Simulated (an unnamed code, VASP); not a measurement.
# One calculation of MgO, two programs

File POSCAR:

```
MgO
1.0
    2.5697963642      0.0000000000      0.0000000000
    0.0000000000      2.5697963642      0.0000000000
    0.0000000000      0.0000000000      2.5697963642
Mg O
1 1
Direct
    0.0000000000      0.0000000000      0.0000000000
    0.5000000000      0.5000000000      0.5000000000
```

The input INCAR.step1:

```
SYSTEM = MgO
PREC = Accurate
ENCUT = 920
ISMEAR = 0
SIGMA = 0.01
LREAL = .False.
LASPH = .True.
NELM = 120
NBANDS = 15
GGA = PE
ALGO = Normal
EDIFF = 1E-5
LWAVE = .True.
LCHARG = .False.
GGA_COMPAT = .False.
```

File INCAR.step2:

```
SYSTEM = MgO
PREC = Accurate
ENCUT = 920
EDIFF = 1E-6
ISMEAR = 0
SIGMA = 0.01
LREAL = .False.
LASPH = .True.
NELM = 120
ALGO = Normal
ISIF = 2
LWAVE = .False.
LCHARG = .False.
METAGGA = R2SCAN
LMIXTAU = .True.
NBANDS = 15
ISTART = 1
GGA_COMPAT = .False.
```

Contents of KPOINTS:

```
Automatic mesh
0
Gamma
  8 8 8
  0 0 0
```

Input for the unnamed code:

```yaml
crystal:
  lattice:
    - [2.5697963642, 0.0, 0.0]
    - [0.0, 2.5697963642, 0.0]
    - [0.0, 0.0, 2.5697963642]
  atoms:
    - { symbol: Mg, position: [0.0, 0.0, 0.0] }
    - { symbol: O, position: [0.5, 0.5, 0.5] }
kpoints:
  mp_grid: { grid: [8, 8, 8] }
hamiltonian:
  xc: r2scan
scf:
  occupations: { method: fixed }
  n_extra_bands: 4
output:
  forces: true
  stress: true
  eigenvalues: true
```

Alike in both runs: task single point; functional r2SCAN; k mesh 8 × 8 × 8; no spin polarisation.

```csv
,VASP,unnamed code
version,VASP 6.6.1,unnamed code
potentials or method,"VASP PAW PBE potentials, release 64 (Mg_sv, O)","plane waves, PAW"
plane-wave cutoff (eV),920,500
occupations,"gaussian, width 0.01 eV",fixed
valence electrons in the cell,16,16
```

|  | VASP | unnamed code | unnamed code less VASP |
| --- | --- | --- | --- |
| gap on the k mesh at the Fermi level (eV) | 4.15 | 4.12 | -0.025 |
| pressure (GPa) | 11.5 | 11.1 | -0.43 |

VASP's potentials were made for PBE, not for r2SCAN.

Run times:

- unnamed code: 0.77 s of wall time on 2 threads of an Arm Neoverse V2, started by `dft run input.yaml --threads 2 --pin off --max-ram 3686MiB --backend cpu --events-out ev --progress --plain --runs-dir out`.

Each run was timed once on a host shared with other jobs, which can slow it. A run may also have computed things that aren't shown. The unnamed code was a development build. These times show the scale of the cost.
